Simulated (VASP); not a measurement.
# Mg (P6_3/mmc) in VASP: relaxation of volume and atoms at fixed shape with PBE

Aim: the relaxation of volume and atoms at fixed shape of Mg with PBE.

Program: VASP 6.6.1. These are calculated values, not measurements. Logs are shortened: lines on timing, memory, paths and dates and some standing lists are left out, and cuts for length are marked.

**1. The cell of the first run**

Symmetry: P6_3/mmc, No. 194, hexagonal system. The conventional cell has a = 3.209 Å, b = 3.209 Å, c = 5.210 Å, α = 90.00°, β = 90.00°, γ = 120.00°. Within 4.2 Å of Mg (site symmetry -6m2) lie 12 Mg at 3.20 to 3.21 Å.

**2. Relaxation of volume and atoms at fixed shape, PBE**

The input, INCAR:

```
ALGO = Normal ; EDIFF = 1E-7
EDIFFG = -0.01 ; ENCUT = 600
GGA = PE ; GGA_COMPAT = F
IBRION = 2 ; ISIF = 8
ISMEAR = 1 ; LASPH = T
LCHARG = F ; LREAL = F
LWAVE = F ; NELM = 120
NELMIN = 4 ; NSW = 80
PREC = Accurate ; SIGMA = 0.05
```

The input, KPOINTS:

```
k-points
0
Gamma
  9 9 5
```

The input, POSCAR:

```
Mg
1.0
    3.2093000000      0.0000000000      0.0000000000
   -1.6046500000      2.7793350000      0.0000000000
    0.0000000000      0.0000000000      5.2103000000
Mg
2
Direct
    0.3333333333      0.6666666667      0.2500000000
    0.6666666667      0.3333333333      0.7500000000
```

Potentials or basis: VASP PAW PBE potentials, release 64 (Mg).

Run with:

```sh
cat potpaw_PBE.64/Mg/POTCAR > POTCAR
mpirun -np 1 vasp_std > vasp.out
```

OUTCAR:

```text
EDIFF = 1E-7
   EDIFFG = -0.01
   ENCUT = 600
   GGA = PE
   IBRION = 2
   ISIF = 8
   ISMEAR = 1
   LASPH = T
   LREAL = F
   NELM = 120
   NELMIN = 4
   NSW = 80
   PREC = Accurate

 ion  position               nearest neighbor table
   1  0.333  0.667  0.250-   2 3.20   2 3.20   2 3.20   2 3.20   2 3.20   2 3.20
   2  0.667  0.333  0.750-   1 3.20   1 3.20   1 3.20   1 3.20   1 3.20   1 3.20

  LATTYP: Found a hexagonal cell.
 ALAT       =     3.2093000000
 C/A-ratio  =     1.6235004518

  Lattice vectors:

 A1 = (   3.2093000000,   0.0000000000,   0.0000000000)
 A2 = (  -1.6046500000,   2.7793350000,   0.0000000000)
 A3 = (   0.0000000000,   0.0000000000,   5.2103000000)

Analysis of symmetry for initial positions (statically):
=====================================================================
 Subroutine PRICEL returns:
 Original cell was already a primitive cell.

 Routine SETGRP: Setting up the symmetry group for a
 hexagonal supercell.

 Subroutine GETGRP returns: Found 24 space group operations
 (whereof 12 operations were pure point group operations)
 out of a pool of 24 trial point group operations.

The static configuration has the point symmetry D_3d.
 The point group associated with its full space group is D_6h.

Analysis of symmetry for dynamics (positions and initial velocities):
=====================================================================
 Subroutine PRICEL returns:
 Original cell was already a primitive cell.

 Routine SETGRP: Setting up the symmetry group for a
 hexagonal supercell.

 Subroutine GETGRP returns: Found 24 space group operations
 (whereof 12 operations were pure point group operations)
 out of a pool of 24 trial point group operations.

The dynamic configuration has the point symmetry D_3d.
 The point group associated with its full space group is D_6h.

 Subroutine INISYM returns: Found 24 space group operations
 (whereof 12 operations are pure point group operations),
 and found     1 'primitive' translations

----------------------------------------------------------------------------------------

                                     Primitive cell

  volume of cell :      46.4744

  direct lattice vectors                    reciprocal lattice vectors
     3.209300000  0.000000000  0.000000000     0.311594429  0.179899149  0.000000000
    -1.604650000  2.779335000  0.000000000     0.000000000  0.359798297  0.000000000
     0.000000000  0.000000000  5.210300000     0.000000000  0.000000000  0.191927528

  length of vectors
     3.209300000  3.209299716  5.210300000     0.359798265  0.359798297  0.191927528

  position of ions in fractional coordinates (direct lattice)
     0.333333333  0.666666667  0.250000000
     0.666666667  0.333333333  0.750000000

  ion indices of the primitive-cell ions
   primitive index   ion index
                 1           1
                 2           2

----------------------------------------------------------------------------------------

 KPOINTS: k-points

Automatic generation of k-mesh.
 Grid dimensions read from file:
 generate k-points for:    9    9    5

 Generating k-lattice:

  Cartesian coordinates                     Fractional coordinates (reciprocal lattice)
     0.034621603  0.019988794  0.000000000     0.111111111 -0.000000000  0.000000000
     0.000000000  0.039977589  0.000000000     0.000000000  0.111111111  0.000000000
     0.000000000  0.000000000  0.038385506     0.000000000  0.000000000  0.200000000

  Length of vectors
     0.039977585  0.039977589  0.038385506

  Shift w.r.t. Gamma in fractional coordinates (k-lattice)
     0.000000000  0.000000000  0.000000000

 Subroutine IBZKPT returns following result:
 ===========================================

 Found     36 irreducible k-points:

 Following reciprocal coordinates:
            Coordinates               Weight
  0.000000  0.000000  0.000000      1.000000
  0.111111  0.000000  0.000000      6.000000
  0.222222 -0.000000  0.000000      6.000000
  0.333333  0.000000  0.000000      6.000000
  0.444444 -0.000000  0.000000      6.000000
  0.111111  0.111111  0.000000      6.000000
[... 16 lines left out ...]
  0.333333  0.222222  0.200000     24.000000
  0.333333  0.333333  0.200000      4.000000
 [... further k-points ...]
   k-points           NKPTS =     36   k-points in BZ     NKDIM =     36   number of bands    NBANDS=      6
   number of dos      NEDOS =    301   number of ions     NIONS =      2
   total plane-waves  NPLWV =  32928
   dimension x,y,z NGX =    28 NGY =   28 NGZ =   42
   dimension x,y,z NGXF=    56 NGYF=   56 NGZF=   84
   ions per type =               2
   NGX,Y,Z   is equivalent  to a cutoff of  14.50, 14.50, 13.40 a.u.
   NGXF,Y,Z  is equivalent  to a cutoff of  29.01, 29.01, 26.80 a.u.
 SYSTEM =  unknown system
   PREC   = accura    normal or accurate (medium, high low for compatibility)
   ISTART =      0    job   : 0-new  1-cont  2-samecut
   ICHARG =      2    charge: 1-file 2-atom 10-const
   ISPIN  =      1    spin polarized calculation?
   LNONCOLLINEAR =      F non collinear calculations
   LSORBIT =      F    spin-orbit coupling
   LASPH  =      T    aspherical Exc in radial PAW
   ENCUT  =  600.0 eV  44.10 Ry    6.64 a.u.   6.41  6.41 10.41*2*pi/ulx,y,z
   NELM   =    120;   NELMIN=  4; NELMDL= -5     # of ELM steps
   EDIFF  = 0.1E-06   stopping-criterion for ELM
   LREAL  =      F    real-space projection
   EDIFFG = -.1E-01   stopping-criterion for IOM
   NSW    =     80    number of steps for IOM
   IBRION =      2    ionic relax: 0-MD 1-quasi-New 2-CG
   NFREE  =      1    steps in history (QN), initial steepest desc. (CG)
   ISIF   =      8    stress and relaxation
   ISYM   =      2    0-nonsym 1-usesym 2-fastsym
   POTIM  = 0.5000    time-step for ionic-motion
   TEBEG  =    0.0;   TEEND  =   0.0 temperature during run
   PSTRESS=    0.0 pullay stress
   NELECT =       4.0000    total number of electrons
   NUPDOWN=      -1.0000    fix difference up-down
   EMIN   =  10.00;   EMAX   =-10.00  energy-range for DOS
   EFERMI =   0.00;   METHOD = LEGACY
   ISMEAR =     1;   SIGMA  =   0.05  broadening in eV -4-tet -1-fermi 0-gaus
   EFERMI_NEDOS =   21; number of points for ismear=-14 and -15
   IALGO  =     38    algorithm
   IMIX   =      4    mixing-type and parameters
     AMIX     =   0.40;   BMIX     =  1.00
     AMIX_MAG =   1.60;   BMIX_MAG =  1.00
  volume/ion in A,a.u.               =      23.24       156.81
  Fermi-wavevector in a.u.,A,eV,Ry     =   0.722809  1.365911  7.108401  0.522453
  Thomas-Fermi vector in A             =   1.812866
   LORBIT       =      0    0 simple, 1 ext, 2 COOP (PROOUT), +10 PAW based schemes
   GGA     = PE    functional components
   LHFCALC =     F    Hartree Fock is set to
   AEXX    =    0.0000 exact exchange contribution
   IVDW    =     0    specifies the selected vdW correction
   LEPSILON=     F    determine dielectric tensor
   LRPA    =     F    only Hartree local field effects (RPA)
 conjugate gradient relaxation of ions
 non-spin polarized calculation
 Methfessel and Paxton  Order N= 1 SIGMA  =   0.05
  energy-cutoff  :      600.00
  volume of cell :       46.47
 maximum number of plane-waves:      1568
 NGX is ok and might be reduce to    28

--------------------------------------- Ionic step        1  -------------------------------------------

 number of electron       4.0000000 magnetization

 Free energy of the ion-electron system (eV)
  ---------------------------------------------------
  ext. energy  EPLUGINS =         0.00000000
  ---------------------------------------------------
  free energy    TOTEN  =        -3.00550916 eV

  energy without entropy =       -3.00529973  energy(sigma->0) =       -3.00543935

------------------------ aborting loop because EDIFF is reached ----------------------------------------

  FORCE on cell =-STRESS in cart. coord.  units (eV):
  Direction    XX          YY          ZZ          XY          YZ          ZX
  --------------------------------------------------------------------------------------
  -------------------------------------------------------------------------------------
  Total       -0.2300375     -0.2300374     -0.1034620      0.0000000     -0.0000000      0.0000000
  in kB       -7.9304031     -7.9304012     -3.5667898      0.0000000     -0.0000000      0.0000000
  external PRESSURE =      -6.4758647 kB  Pullay stress =       0.0000000 kB
[... 57 lines left out ...]
  energy  without entropy=       -3.0069060154  energy(sigma->0) =       -3.00704344

--------------------------------------- Ionic step        3  -------------------------------------------

 number of electron       4.0000000 magnetization

 Free energy of the ion-electron system (eV)
  ---------------------------------------------------
  ext. energy  EPLUGINS =         0.00000000
  ---------------------------------------------------
  free energy    TOTEN  =        -3.00721248 eV

  energy without entropy =       -3.00699494  energy(sigma->0) =       -3.00713997

 E-fermi :   2.6069     XC(G=0):  -8.5089

 val. band max:        2.6033315838   @ k =   0.4444  -0.0000   0.4000
 cond. band min:       2.7179796646   @ k =   0.4444   0.1111   0.4000
 fundamental gap:      0.1146480808
 Fermi energy:         2.6068913893

 k-point     1 :       0.0000    0.0000    0.0000
  band No.  band energies     occupation
      1      -4.2932      2.00000
      2       0.9708      2.00000
      3       1.4208      2.00000
      4      13.6341      0.00000
      5      13.6341      0.00000
      6      13.7599      0.00000

 k-point     2 :       0.1111    0.0000    0.0000
  band No.  band energies     occupation
      1      -4.0494      2.00000
      2       1.1936      2.00000
      3       1.6572      2.00000
      4      10.4984      0.00000
      5      12.0657      0.00000
      6      12.8450      0.00000
[... 190 lines left out ...]
 k-point    24 :       0.3333    0.3333    0.2000
  band No.  band energies     occupation
      1       2.2436      2.00000
      2       2.2590      2.00000
      3       2.2590      2.00000
      4       5.3598      0.00000
      5       5.6848      0.00000
      6       5.6848      0.00000

 [... further k-points ...]

------------------------ aborting loop because EDIFF is reached ----------------------------------------

  FORCE on cell =-STRESS in cart. coord.  units (eV):
  Direction    XX          YY          ZZ          XY          YZ          ZX
  --------------------------------------------------------------------------------------
  -------------------------------------------------------------------------------------
  Total       -0.0447048     -0.0447047      0.0849861      0.0000000      0.0000000      0.0000000
  in kB       -1.5688446     -1.5688442      2.9824550      0.0000000      0.0000000      0.0000000
  external PRESSURE =      -0.0517446 kB  Pullay stress =       0.0000000 kB
[... 17 lines left out ...]
  FREE ENERGIE OF THE ION-ELECTRON SYSTEM (eV)
  ---------------------------------------------------
  free  energy   TOTEN  =        -3.0072124778 eV

  energy  without entropy=       -3.0069949444  energy(sigma->0) =       -3.00713997

 reached required accuracy - stopping structural energy minimisation
```

Wall time 20 s (1 thread of Intel Xeon (Emerald Rapids), shared host); peak memory 0.19 GiB.

What came out:

| Item | Value |
| --- | --- |
| Free energy | -3.0072 eV |
| Relaxed volume | 22.83 Å³/atom |
| Relaxed cell | a = 3.190 Å, b = 3.190 Å, c = 5.179 Å, α = 90.00°, β = 90.00°, γ = 120.00° |
| Space group after relaxing (to 0.1 Å) | P6_3/mmc (No. 194) |
| Energy gained by relaxing | 0.9 meV/atom |
| Ionic steps | 3 |
| Pressure after relaxing | 0.0 GPa |
| Band gap on the k mesh | zero (bands 2 and 3 overlap by 2.23 eV) |

The path:
| step | energy change (eV) | largest force (eV/Å) | pressure (GPa) | volume (Å³) |
| --- | --- | --- | --- | --- |
| 1 | 0.0000 | 0.0000 | -0.65 | 46.47 |
| 2 | -0.0016 | 0.0000 | -0.16 | 45.85 |
| 3 | -0.0017 | 0.0000 | -0.01 | 45.65 |

Final structure:
```xyz
2
Lattice="3.1903 0.0000 0.0000 -1.5952 2.7629 0.0000 0.0000 0.0000 5.1795" Properties=species:S:1:pos:R:3 pbc="T T T"
Mg    0.0000    1.8419    1.2949
Mg    1.5952    0.9210    3.8846
```

Levels at points of the mesh, in eV from the Fermi level:
```csv
k point,band 1,band 2,band 3,band 4,band 5
"(0.00, 0.00, 0.00)",-6.90,-1.64,-1.19,11.03,11.03
```

The gap in the log of VASP goes by the Fermi energy; the results here count the filled bands.